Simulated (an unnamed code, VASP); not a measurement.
One calculation of NbTe, two programs

File INCAR:

```
AGGAC = 1.0
AGGAX = 1.0
ALDAC = 0.0
ALDAX = 1.0
ALGO = Normal
EDIFF = 1E-7
EDIFFG = -0.01
ENCUT = 600
GGA = B5
IBRION = 2
ISIF = 3
ISMEAR = -1
IVDW = 13
LASPH = T
LCHARG = F
LREAL = F
LWAVE = F
NELM = 80
NSW = 60
PREC = Accurate
SIGMA = 0.05
VDW_A1 = 0.44488865
VDW_A2 = 4.0933009
VDW_S6 = 1.0
VDW_S8 = 2.34076671
```

File KPOINTS:

```
k-points
0
Gamma
  8 8 7
```

Contents of POSCAR:

```
NbTe
1.0
    3.7029743866      0.0000000000      0.0000000000
   -1.8514871933      3.2068698884      0.0000000000
    0.0000000000      0.0000000000      3.6942110000
Te Nb
1 1
Direct
    0.6666666667      0.3333333333      0.0000000000
    0.0000000000      0.0000000000      0.5000000000
```

input.yaml

```yaml
crystal:
  lattice:
    - [3.7029743866, 0.0, 0.0]
    - [-1.8514871933, 3.2068698884, 0.0]
    - [0.0, 0.0, 3.694211]
  atoms:
    - { symbol: Te, position: [0.6666666667, 0.3333333333, 0.0] }
    - { symbol: Nb, position: [0.0, 0.0, 0.5] }
hamiltonian:
  xc: blyp
  pseudopotentials: { kind: paw }
  dispersion: d4
kpoints:
  mp_grid: { grid: [8, 8, 7] }
scf:
  occupations: { method: fermi_dirac, width: 0.05 }
output:
  forces: true
  stress: true
  eigenvalues: true
relax:
  f_tol: 0.01
  max_steps: 40
  cell: { stress_tol: 0.05 }
```

Alike in both runs: task relaxation of cell and atoms; functional BLYP; dispersion D4; k mesh 8 × 8 × 7; occupations fermi-dirac, width 0.05 eV; no spin polarisation.

```csv
,VASP,unnamed code
version,VASP 6.6.1,unnamed code
potentials or method,"VASP PAW PBE potentials, release 64 (Te, Nb_sv)",unnamed-code PAW
plane-wave cutoff (eV),600,420
valence electrons in the cell,19,29
```

The unnamed code gave:

* gap on the k mesh at the Fermi level, each at its own relaxed structure (eV): none
* relaxed volume (Å³/atom): 21.93
* relaxed length of the cell vector where the two differ most in proportion (Å): 3.697

Q: Which values does VASP return?

A: gap on the k mesh at the Fermi level, each at its own relaxed structure (eV): none; relaxed volume (Å³/atom): 21.98; relaxed length of the cell vector where the two differ most in proportion (Å): 3.701.

VASP's potentials were made for PBE, not for BLYP. A gap of «none» marks a metal or a gap that the smearing closes. VASP's potentials hold 19 valence electrons a cell and the unnamed code's 29, so a difference there can come from the potentials and not from the codes.

Neither program's run includes spin-orbit coupling. Noted on the unnamed code's run: the plane-wave basis is chosen anew once the cell has moved, so the energies of steps on either side of that aren't comparable.

Run times:

- unnamed code: 6.5 s of wall time on 2 threads of an Arm Neoverse V2, started by `dft run input.yaml --threads 2 --pin off --max-ram 5632MiB --backend cpu --events-out ev --progress --plain --runs-dir out`.

Each time is that of a single run on a host shared with other jobs, which can slow it. The unnamed code's time covers its whole relaxation, of 4 steps. The unnamed code was a development build.
